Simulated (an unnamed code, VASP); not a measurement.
Al3CoNi2: VASP beside the unnamed code

```xyz
6
Lattice="2.9551 0.0000 0.0000 0.0000 2.9551 0.0000 0.0000 0.0000 8.8654" Properties=species:S:1:pos:R:3 pbc="T T T"
Al    0.0000    0.0000    5.9103
Al    0.0000    0.0000    0.0000
Al    0.0000    0.0000    2.9551
Co    1.4776    1.4776    4.4327
Ni    1.4776    1.4776    7.3878
Ni    1.4776    1.4776    1.4776
```

Alike in both runs: task relaxation of cell and atoms; functional PBE; k mesh 6 × 6 × 2; occupations gaussian, width 0.1 eV; collinear spin.

|  | VASP | unnamed code |
| --- | --- | --- |
| version | VASP 6.6.1 | unnamed code |
| potentials or method | VASP PAW PBE potentials, release 64 (Al, Co, Ni) | scalar-relativistic, plane waves, PAW |
| plane-wave cutoff (eV) | 600 | 420 |
| valence electrons in the cell | 38 | 62 |

VASP gave:

| Property | Result |
| --- | --- |
| gap on the k mesh at the Fermi level, each at its own relaxed structure (eV) | none |
| net moment per atom (μB) | 0.04 |
| relaxed volume (Å³/atom) | 11.96 |
| relaxed length of the cell vector where the two differ most in proportion (Å) | 8.852 |

Question: Estimate the unnamed code's values.

Answer: gap on the k mesh at the Fermi level, each at its own relaxed structure (eV): none; net moment per atom (μB): 0.04; relaxed volume (Å³/atom): 11.96; relaxed length of the cell vector where the two differ most in proportion (Å): 8.849.

A gap of «none» marks a metal or a gap that the smearing closes. VASP's potentials hold 38 valence electrons a cell and the unnamed code's 62, so a difference there can come from the potentials and not from the codes. The unnamed code's warnings: seeded moment not kept.

Cost of the runs:

|  | VASP | unnamed code |
| --- | --- | --- |
| wall time | not given | 46 s |
| run on | 1 core | 1 thread |
| processor | virtual AMD Turin | Intel Xeon 6975P-C (Granite Rapids) |
| launch command | `mpirun -np 1 vasp_std > vasp.out` | `dft run input.yaml --threads 1 --pin off --max-ram 2560MiB --backend cpu --events-out ev --progress --plain --runs-dir out` |

Each run was timed once on a host shared with other jobs, which can slow it. The unnamed code's time covers its whole relaxation, of 7 steps. The unnamed code was a development build.
